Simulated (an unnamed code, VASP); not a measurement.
Two plane-wave programs on LiCl

```
Li Cl
1.0
     0.00000    2.48207    2.48207
     2.48207    0.00000    2.48207
     2.48207    2.48207    0.00000
Li Cl
1 1
Direct
  0.00000 0.00000 0.00000
  0.50000 0.50000 0.50000
```

Alike in both runs: functional LDA; k mesh 8 × 8 × 8; occupations gaussian, width 0.02 eV; no spin polarisation.

The unnamed code relaxed the structure, and its values are those at the end. VASP's run is a single point on that final structure, the one shown.

|  | VASP | unnamed code |
| --- | --- | --- |
| version | VASP 6.6.1 | unnamed code |
| potentials or method | VASP PAW LDA potentials, release 64 (Li_sv, Cl) | scalar-relativistic, plane waves, PAW |
| plane-wave cutoff (eV) | 750 | 420 |
| valence electrons in the cell | 10 | 10 |

VASP gave:

- gap on the k mesh at the Fermi level (eV): 6.51
- least direct gap on the mesh (eV): 6.61
- pressure (GPa): -0.1

Question: Estimate the unnamed code's values.

Answer: gap on the k mesh at the Fermi level (eV): 6.49; least direct gap on the mesh (eV): 6.60; pressure (GPa): 0.0.

LDA's correlation is that of Perdew and Zunger in VASP and of Perdew and Wang (1992) in the unnamed code.

How long it took:

- unnamed code: 1.4 s of wall time on 1 thread of an Arm Neoverse V2, started by `dft run input.yaml --threads 1 --pin off --max-ram 1228MiB --backend cpu --events-out ev --progress --plain --runs-dir out`.

Each run was timed once on a shared host, so it is rough. The unnamed code's time covers its whole relaxation, of 2 steps. The unnamed code was a development build.
